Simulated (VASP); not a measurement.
Runs of VASP 6.6.1 on AgBr. The structure is that of space group Fm-3m (No. 225), or close to it. The cells are those of the table. 

| level | potentials or basis | cell | cutoff (eV) | smearing | gap on the mesh (eV) | pressure (GPa) |
| --- | --- | --- | --- | --- | --- | --- |
| r2SCAN | VASP PAW PBE potentials, release 64 (Ag, Br) | a = 3.976 Å, angles 60.0°, 2 atoms | 550 | fermi-dirac 0.05 eV | 1.26 | (c) |
| PBE+D3(BJ) | VASP PAW PBE potentials, release 64 (Ag, Br) | a = 4.052 Å, angles 60.0°, 2 atoms | 500 | fermi-dirac 0.05 eV | 0.67 | 0.0 |
| PBE | VASP PAW PBE potentials, release 64 (Ag, Br) | a = 4.059 Å, angles 60.0°, 2 atoms | 500 | gaussian 0.022 eV | 0.67 | (b) |
| LDA | VASP PAW LDA potentials, release 64 (Ag, Br) | a = 4.086 Å, angles 60.0°, 2 atoms | 500 | fermi-dirac 0.05 eV | 0.41 | (a) |
| r2SCAN | VASP PAW PBE potentials, release 64 (Ag, Br) | a = 4.086 Å, angles 60.0°, 2 atoms | 550 | fermi-dirac 0.05 eV | 1.25 | 0.1 |

Alike in all rows: task single point; no spin polarisation; k mesh 8 × 8 × 8.

**Question.** Fill in the values left out.

**Answer.** (a) -4.9; (b) 2.3; (c) 4.8.

Caveats: semilocal functionals underestimate gaps, and a narrow one can read as zero (at least some runs); the PAW data sets were made with another functional, which shifts forces and pressure a little (at least some runs); the cell stands under pressure (at least some runs); the cell stands under tension (at least some runs).

A k mesh can miss the band edges, and the runs leave out spin-orbit coupling on Ag, Br.

Wall-clock times with 2 atoms in the input: PBE single point, 8.5 s; PBE+D3(BJ) single point, 8.6 s; LDA single point, 24 s; r2SCAN single point (2 runs), 2.1 to 2.4 min each. They ran on one MPI rank of AMD EPYC 7R43 (Zen 3) or AMD EPYC 9R45 (Zen 5). Launch command: `mpirun -np 1 vasp_std > vasp.out`. The times give a sense of scale, and aren't a controlled comparison. The hosts were shared, so the times are rough.
